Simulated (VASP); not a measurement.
Write the native input for VASP 6.6.1 that does the following.

| Quantity | Value |
| --- | --- |
| Task | single point |
| Functional | PBE |
| Dispersion | D3(BJ) |
| Potentials or basis | VASP PAW PBE potentials, release 64 (Zn, Se) |
| Cutoff | 500 eV |
| k mesh | 6 × 6 × 6 |
| Occupations | gaussian, width 0.05 eV |
| Spin | no spin polarisation |
| Dipole correction | no |
| Further INCAR settings | ALGO = Normal; EDIFF = 1e-06; NBANDS = 46 |

The structure of ZnSe lies in POSCAR:

```
ZnSe
1.0
    0.0000000000      0.0000000000     -5.2092371215
    4.0689269174      4.0689269174      0.0000000000
    4.0689269174     -4.0689269174      0.0000000000
Zn Se
4 4
Direct
    0.0000000000      0.0035466625      0.0035466625
    0.0000000000      0.4964533375      0.4964533375
    0.0000000000      0.4964533375      0.0035466625
    0.0000000000      0.0035466625      0.4964533375
    0.7158531493      0.2500000000      0.7500000000
    0.7158531493      0.7500000000      0.2500000000
    0.2947434119      0.2500000000      0.2500000000
    0.2735502895      0.7500000000      0.7500000000
```

This cell differs from its parent crystal: atoms displaced along a vibrational mode.

The input as run:

INCAR

```
PREC     = Accurate       # precision mode
ENCUT    = 500            # plane-wave cutoff, eV
EDIFF    = 1E-6           # SCF threshold, eV
ISMEAR   = 0              # smearing method
SIGMA    = 0.05           # smearing width, eV
LREAL    = F              # projectors in reciprocal space
LASPH    = T              # aspherical terms in the spheres
NELM     = 120            # most SCF steps
ALGO     = Normal         # electronic algorithm
ISIF     = 2              # what is computed and relaxed
LWAVE    = F              # write WAVECAR
LCHARG   = F              # write CHGCAR
GGA      = PE             # functional
IVDW     = 12             # dispersion correction
NBANDS   = 46             # bands
GGA_COMPAT= F
```

KPOINTS

```
Automatic mesh
0
Gamma
  6 6 6
```

Potentials or basis: VASP PAW PBE potentials, release 64 (Zn, Se).

Launch:

```sh
$ cat potpaw_PBE.64/Zn/POTCAR potpaw_PBE.64/Se/POTCAR > POTCAR
$ mpirun -np 1 vasp_std > vasp.out
```

It gave:

```
Pressure                   : 0.3 GPa
Largest force              : 0.279 eV/Å
Band gap on the k mesh     : 1.56 eV
Dispersion energy per atom : -0.338 eV
```

Caveat: the cell differs from its parent crystal (atoms displaced along a vibrational mode).

It took 7.1 min on 1 thread of Oxide Virtual Turin-like Processor, on a shared host, peak memory 0.36 GiB.
